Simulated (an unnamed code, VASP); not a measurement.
HfN in VASP and in the unnamed code

INCAR

```
SYSTEM = HfN
PREC     = Accurate       ! precision mode
ENCUT    = 520            ! plane-wave cutoff, eV
EDIFF    = 1E-7           ! SCF threshold, eV
ISMEAR   = 0              ! smearing method
SIGMA    = 0.15           ! smearing width, eV
LREAL    = .False.        ! projectors in reciprocal space
LASPH    = .True.         ! aspherical terms in the spheres
NELM     = 100            ! most SCF steps
ALGO     = Normal         ! electronic algorithm
ISIF     = 2              ! what is computed and relaxed
LWAVE    = .False.        ! write WAVECAR
LCHARG   = .False.        ! write CHGCAR
NBANDS   = 14             ! bands
```

KPOINTS

```
regular mesh
0
Gamma
  18 18 18
  0 0 0
```

POSCAR

```
HfN
1.0
    0.0000000000      2.1446166521      2.2339756793
    2.1446166521      0.0000000000      2.2339756793
    2.1446166521      2.1446166521      0.0000000000
Hf N
1 1
Direct
    0.0000000000      0.0000000000      0.0000000000
    0.5000000000      0.5000000000      0.5000000000
```

Input for the unnamed code:

```yaml
crystal:
  lattice:
    - [0.0, 2.1446166521, 2.2339756793]
    - [2.1446166521, 0.0, 2.2339756793]
    - [2.1446166521, 2.1446166521, 0.0]
  atoms:
    - { symbol: Hf, position: [0.0, 0.0, 0.0] }
    - { symbol: "N", position: [0.5, 0.5, 0.5] }
basis:
  ecutwfc: 520.0
kpoints:
  mp_grid: { grid: [18, 18, 18] }
hamiltonian:
  xc: lda
  pseudopotentials: { kind: paw, paw: { folder: soft_1 } }
scf:
  occupations: { method: gaussian, width: 0.15 }
output:
  forces: true
  stress: true
  eigenvalues: true
```

Change from the starting cell: mode 4 frozen in at +0.000 Å, equal normal strain along x and y -0.0400.

Alike in both runs: task single point; functional LDA; k mesh 18 × 18 × 18; occupations gaussian, width 0.15 eV; no spin polarisation.

|  | VASP | unnamed code |
| --- | --- | --- |
| version | VASP 6.6.1 | unnamed code |
| potentials or method | VASP PAW LDA potentials, release 64 (Hf_pv, N), cutoff 520 eV | scalar-relativistic, plane waves, PAW |
| valence electrons in the cell | 15 | 31 |

```csv
,VASP,unnamed code,unnamed code less VASP
gap on the k mesh at the Fermi level (eV),none,none,-
pressure (GPa),29.8,30.7,+0.90
"traceless stress, the component that is largest in VASP (GPa)",-20.81,-20.59,+0.217
```

LDA's correlation is that of Perdew and Zunger in VASP and of Perdew and Wang (1992) in the unnamed code. A gap of «none» marks a metal or a gap that the smearing closes. Both programs put the cell under a high pressure, so it lies far from rest at this level. VASP's potentials hold 15 valence electrons a cell and the unnamed code's 31, so a difference there can come from the potentials and not from the codes.

Neither program's run includes spin-orbit coupling.

Run times:

|  | VASP | unnamed code |
| --- | --- | --- |
| wall time | not given | 26 s |
| run on | 1 core | 1 thread |
| processor | Intel Xeon 6975P-C (Granite Rapids) | Arm Neoverse N1 |
| launch command | `mpirun -np 1 vasp_std > vasp.out` | `dft run input.yaml --threads 1 --pin off --max-ram 2048MiB --backend cpu --events-out ev --progress --plain --runs-dir out` |

Each time is that of a single run on a host shared with other jobs, which can slow it. A time includes anything else that the run computed. The unnamed code was a development build. These times show the scale of the cost.
